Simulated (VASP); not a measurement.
# TaV3 (P6_3/mmc) in VASP: notebook, part 2 of 2

VASP 6.6.1. The steps go on from the part before.

## 4. Relaxation of cell and atoms, PBE

This run uses another cell than the first one, of 14.04 Å³/atom.

The input, INCAR:

```
PREC = Accurate
ENCUT = 600
EDIFF = 1E-7
ISMEAR = 0
SIGMA = 0.1
LREAL = False
LASPH = True
NELM = 60
ALGO = Fast
ISIF = 3
LWAVE = False
LCHARG = False
GGA = PE
IBRION = 2
NSW = 90
EDIFFG = -0.04
```

The input, KPOINTS:

```
Automatic mesh
0
Gamma
  6 6 4
```

The input, POSCAR:

```
TaV3
1.0
    5.4470893004      0.0000000000      0.0000000000
   -2.7235446502      4.7173177108      0.0000000000
    0.0000000000      0.0000000000      4.3721296076
Ta V
2 6
Direct
    0.3333333333      0.6666666667      0.2500000000
    0.6666666667      0.3333333333      0.7500000000
    0.8330000000      0.6660000000      0.2500000000
    0.1670000000      0.8330000000      0.7500000000
    0.3340000000      0.1670000000      0.2500000000
    0.1670000000      0.3340000000      0.7500000000
    0.8330000000      0.1670000000      0.2500000000
    0.6660000000      0.8330000000      0.7500000000
```

Potentials or basis: VASP PAW PBE potentials, release 64 (Ta_pv, V_sv).

The run is started by

```
cat potpaw_PBE.64/Ta_pv/POTCAR potpaw_PBE.64/V_sv/POTCAR > POTCAR
mpirun -np 1 vasp_std > vasp.out
```

OUTCAR:

```text
PREC = Accurate
   ENCUT = 600
   EDIFF = 1E-7
   ISMEAR = 0
   LREAL = False
   LASPH = True
   NELM = 60
   ISIF = 3
   GGA = PE
   IBRION = 2
   NSW = 90
   EDIFFG = -0.04

 ion  position               nearest neighbor table
   1  0.333  0.667  0.250-   4 2.69   4 2.69   6 2.69   6 2.69   8 2.69   8 2.69   5 2.72   3 2.72
                             7 2.72   7 2.72   5 2.72   3 2.72
   2  0.667  0.333  0.750-   7 2.69   7 2.69   3 2.69   3 2.69   5 2.69   5 2.69   8 2.72   6 2.72
                             4 2.72   4 2.72   8 2.72   6 2.72
   3  0.833  0.666  0.250-   2 2.69   2 2.69   8 2.69   4 2.69   4 2.69   8 2.69   5 2.72   7 2.72
                             1 2.72   1 2.72   7 2.73   5 2.73
   4  0.167  0.833  0.750-   1 2.69   1 2.69   5 2.69   5 2.69   3 2.69   3 2.69   6 2.72   8 2.72
                             2 2.72   2 2.72   6 2.73   8 2.73
   5  0.334  0.167  0.250-   2 2.69   2 2.69   4 2.69   4 2.69   6 2.69   6 2.69   3 2.72   7 2.72
                             1 2.72   1 2.72   3 2.73   7 2.73
   6  0.167  0.334  0.750-   1 2.69   1 2.69   7 2.69   5 2.69   5 2.69   7 2.69   8 2.72   4 2.72
                             2 2.72   2 2.72   4 2.73   8 2.73
   7  0.833  0.167  0.250-   2 2.69   2 2.69   8 2.69   8 2.69   6 2.69   6 2.69   3 2.72   5 2.72
                             1 2.72   1 2.72   3 2.73   5 2.73
   8  0.666  0.833  0.750-   1 2.69   1 2.69   7 2.69   7 2.69   3 2.69   3 2.69   6 2.72   4 2.72
                             2 2.72   2 2.72   6 2.73   4 2.73

  LATTYP: Found a hexagonal cell.
[... 244 lines left out ...]
  --------------------------------------------------------------------------------------
  -------------------------------------------------------------------------------------
  Total      -16.2596600    -16.2596600    -10.2298471      0.0000000      0.0000000      0.0000000
  in kB     -190.6255121   -190.6255121   -119.9330030      0.0000000      0.0000000      0.0000000
  external PRESSURE =    -167.0613424 kB  Pullay stress =       0.0000000 kB
[... 65 lines left out ...]
  FREE ENERGIE OF THE ION-ELECTRON SYSTEM (eV)
  ---------------------------------------------------
  free  energy   TOTEN  =       -75.0140847373 eV

  energy  without entropy=      -74.9346364960  energy(sigma->0) =      -74.97436062

[... ionic steps 4 to 7 ...]

--------------------------------------- Ionic step        8  -------------------------------------------

 number of electron      99.9999980 magnetization

------------------------ aborting loop because EDIFF is reached ----------------------------------------
[... 79 lines left out ...]
--------------------------------------- Ionic step       10  -------------------------------------------

 number of electron      99.9999989 magnetization

 Free energy of the ion-electron system (eV)
  ---------------------------------------------------
  ext. energy  EPLUGINS =         0.00000000
  ---------------------------------------------------
  free energy    TOTEN  =       -75.34899377 eV

  energy without entropy =      -75.26892892  energy(sigma->0) =      -75.30896134

 E-fermi :   8.3746     XC(G=0): -12.6082

 val. band max:        8.3741337996   @ k =   0.3333   0.0000   0.2500
 cond. band min:       8.3758436921   @ k =   0.3333   0.1667   0.5000
 fundamental gap:      0.0017098925
 Fermi energy:         8.3745794622

 k-point     1 :       0.0000    0.0000    0.0000
  band No.  band energies     occupation
      1     -55.6499      2.00000
      2     -55.5839      2.00000
      3     -55.5429      2.00000
      4     -55.5429      2.00000
      5     -55.5111      2.00000
      6     -55.5111      2.00000
[... 1347 lines left out ...]
  FREE ENERGIE OF THE ION-ELECTRON SYSTEM (eV)
  ---------------------------------------------------
  free  energy   TOTEN  =       -75.3489937653 eV

  energy  without entropy=      -75.2689289184  energy(sigma->0) =      -75.30896134

 reached required accuracy - stopping structural energy minimisation
```

OSZICAR:

```text
N       E                     dE             d eps       ncg     rms          rms(c)
DAV:   1     0.168588914363E+04    0.16859E+04   -0.62947E+04  2520   0.213E+03
DAV:   2     0.225650394727E+02   -0.16633E+04   -0.16387E+04  2520   0.683E+02
DAV:   3    -0.797774828028E+02   -0.10234E+03   -0.97775E+02  3432   0.177E+02
[... 200 lines left out ...]
RMM:   6    -0.753489909538E+02   -0.89894E-05   -0.10520E-04  3302   0.495E-02    0.151E-02
RMM:   7    -0.753489930260E+02   -0.20722E-05   -0.20221E-05  3144   0.223E-02    0.274E-03
RMM:   8    -0.753489935183E+02   -0.49223E-06   -0.52545E-06  2831   0.103E-02    0.148E-03
RMM:   9    -0.753489936667E+02   -0.14847E-06   -0.14806E-06  2311   0.515E-03    0.100E-03
RMM:  10    -0.753489937653E+02   -0.98591E-07   -0.47888E-07  1641   0.270E-03
  10 F= -.75348994E+02 E0= -.75308961E+02  d E =-.262396E-02
```

CONTCAR:

```text
TaV3
   1.00000000000000
     5.4091790562060051   -0.0000000000000000   -0.0000000000000000
    -2.7045895281030026    4.6844864762650937    0.0000000000000000
     0.0000000000000000   -0.0000000000000000    4.7809692886520319
  Ta              V
     2     6
Direct
     0.3333333332999970    0.6666666667000030    0.2500000000000000
     0.6666666667000030    0.3333333332999970    0.7500000000000000
     0.8408052633583200    0.6816105267166396    0.2500000000000000
     0.1591947366416778    0.8408052633583200    0.7500000000000000
     0.3183894732833580    0.1591947366416802    0.2500000000000000
     0.1591947366416802    0.3183894732833603    0.7500000000000000
     0.8408052633583223    0.1591947366416802    0.2500000000000000
     0.6816105267166420    0.8408052633583200    0.7500000000000000

  0.00000000E+00  0.00000000E+00  0.00000000E+00
  0.00000000E+00  0.00000000E+00  0.00000000E+00
  0.00000000E+00  0.00000000E+00  0.00000000E+00
  0.00000000E+00  0.00000000E+00  0.00000000E+00
  0.00000000E+00  0.00000000E+00  0.00000000E+00
  0.00000000E+00  0.00000000E+00  0.00000000E+00
  0.00000000E+00  0.00000000E+00  0.00000000E+00
  0.00000000E+00  0.00000000E+00  0.00000000E+00
```

Run time: 22 min. Hardware: 1 thread of AMD EPYC 9R45 (Zen 5), shared host; peak memory 0.34 GiB.

Results:

* Free energy: -75.3490 eV
* Relaxed volume: 15.14 Å³/atom
* Relaxed cell: a = 5.409 Å, b = 5.409 Å, c = 4.781 Å, α = 90.00°, β = 90.00°, γ = 120.00°
* Space group after relaxing (to 0.1 Å): P6_3/mmc (No. 194)
* Energy gained by relaxing: 112.4 meV/atom
* Ionic steps: 10
* Pressure after relaxing: 0.1 GPa
* Largest force after relaxing: 0.033 eV/Å
* Band gap on the k mesh: zero (bands 50 and 51 overlap by 1.09 eV)

Forces in eV/Å, atoms in the order of the input:
```
Ta   0.000  0.000  0.000
Ta   0.000  0.000  0.000
V    0.000  0.033  0.000
V   -0.029  0.017  0.000
V   -0.029 -0.017  0.000
V    0.000 -0.033  0.000
V    0.029 -0.017  0.000
V    0.029  0.017  0.000
```

Stress tensor (GPa, compression positive):
```
0.08 0.00 0.00
0.00 0.08 0.00
0.00 0.00 0.18
```

Step by step:
```csv
step,energy change (eV),largest force (eV/Å),pressure (GPa),volume (Å³)
1,0.0000,0.8003,16.01,112.34
2,0.1818,0.2977,-16.71,136.66
3,-0.5645,0.4411,-2.31,122.87
4,-0.8014,0.3055,-1.74,122.31
5,-0.8942,0.0952,-0.75,121.68
6,-0.8949,0.0701,-0.62,121.61
7,-0.8957,0.0516,1.00,120.51
8,-0.8968,0.0603,0.28,120.99
9,-0.8986,0.0452,0.19,121.08
10,-0.8994,0.0331,0.11,121.15
```

Final structure:
```
Ta V
1.0
     5.40918    0.00000    0.00000
    -2.70459    4.68449    0.00000
     0.00000    0.00000    4.78097
Ta V
2 6
Cartesian
  0.0000 3.1230 1.1952
  2.7046 1.5615 3.5857
  2.7046 3.1930 1.1952
  -1.4129 3.9387 3.5857
  1.2917 0.7457 1.1952
  0.0000 1.4915 3.5857
  4.1175 0.7457 1.1952
  1.4129 3.9387 3.5857
```

Caveat: spin-orbit coupling is left out, which moves the levels of the heavy elements.

## 5. The runs side by side

```tsv
task	cell	k mesh	cutoff (eV)	gap on the mesh (eV)	pressure (GPa)	largest force (eV/Å)
single point	a = 5.415, b = 5.415, c = 4.771 Å, angles 90.0, 90.0, 120.0°, 8 atoms, atomic positions A	12 × 12 × 8	520	none	0.2	0.01
single point	a = 5.411, b = 5.411, c = 4.778 Å, angles 90.0, 90.0, 120.0°, 8 atoms, atomic positions A	6 × 6 × 4	520	none	0.2	0.01
relaxation of cell and atoms	relaxed from a = 5.447, b = 5.447, c = 4.372 Å, angles 90.0, 90.0, 120.0°, 8 atoms, atomic positions B	6 × 6 × 4	600	none	0.1	0.03
```

Alike in all rows: level PBE; potentials or basis VASP PAW PBE potentials, release 64 (Ta_pv, V_sv); no spin polarisation; smearing gaussian 0.1 eV.

Caveats: spin-orbit coupling is left out, which moves the levels of the heavy elements.

Absolute energies hang on the potentials; compare differences alone.
